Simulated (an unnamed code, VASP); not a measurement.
# SnO: VASP beside the unnamed code

INCAR

```
SYSTEM = SnO
PREC = Accurate ; ENCUT = 520
EDIFF = 1E-6 ; ISMEAR = 0
SIGMA = 0.05 ; LREAL = .False.
LASPH = .True. ; NELM = 60
ALGO = Normal ; ISIF = 2
LWAVE = .False. ; LCHARG = .False.
NBANDS = 28
```

File KPOINTS:

```
Automatic mesh
0
Gamma
  8 6 6
  0 0 0
```

The input POSCAR:

```
SnO
1.0
    3.3550050000      0.0000000000      0.0000000000
    0.0000000000      5.6741040000      0.0000000000
    0.0000000000      0.0000000000      4.2219700000
Sn O
2 2
Direct
   -0.0474213975      0.2038695024      0.4065586856
    0.5000000000      0.7680910000      0.0131440000
    0.0000000000      0.8912500000      0.7368570000
    0.5000000000      0.1087500000      0.2368570000
```

Input for the unnamed code:

```yaml
crystal:
  lattice:
    - [3.355005, 0.0, 0.0]
    - [0.0, 5.674104, 0.0]
    - [0.0, 0.0, 4.22197]
  atoms:
    - { symbol: Sn, position: [-0.0474213975, 0.2038695024, 0.4065586856] }
    - { symbol: Sn, position: [0.5, 0.768091, 0.013144] }
    - { symbol: O, position: [0.0, 0.89125, 0.736857] }
    - { symbol: O, position: [0.5, 0.10875, 0.236857] }
basis:
  ecutwfc: 420
kpoints:
  mp_grid: { grid: [8, 6, 6] }
hamiltonian:
  xc: lda
scf:
  occupations: { method: gaussian, width: 0.05 }
output:
  forces: true
  stress: true
  eigenvalues: true
```

Alike in both runs: task single point; functional LDA; k mesh 8 × 6 × 6; occupations gaussian, width 0.05 eV; no spin polarisation.

```csv
,VASP,unnamed code
version,VASP 6.6.1,unnamed code
potentials or method,"VASP PAW LDA potentials, release 64 (Sn_d, O)","scalar-relativistic, plane waves, PAW"
plane-wave cutoff (eV),520,420
valence electrons in the cell,40,40
```

|  | VASP | unnamed code | unnamed code less VASP |
| --- | --- | --- | --- |
| gap on the k mesh at the Fermi level (eV) | 1.01 | 1.03 | +0.024 |
| least direct gap on the mesh (eV) | 1.57 | 1.61 | +0.035 |
| pressure (GPa) | 8.7 | 8.6 | -0.11 |
| traceless stress, the component that is largest in VASP (GPa) | 11.64 | 11.68 | +0.043 |
| rms of the force components (eV/Å) | 3.330 | 3.369 | +0.0381 |

LDA's correlation is that of Perdew and Zunger in VASP and of Perdew and Wang (1992) in the unnamed code. Atom by atom the forces differ by 0.065 eV/Å (rms over components).

Time and hardware:

- unnamed code: 26 s of wall time on 1 thread of an Arm Neoverse V1, started by `dft run input.yaml --threads 1 --pin off --max-ram 2560MiB --backend cpu --events-out ev --progress --plain --runs-dir out`.

Each run was timed once on a host shared with other jobs, which can slow it. A time includes anything else that the run computed. The unnamed code was a development build.
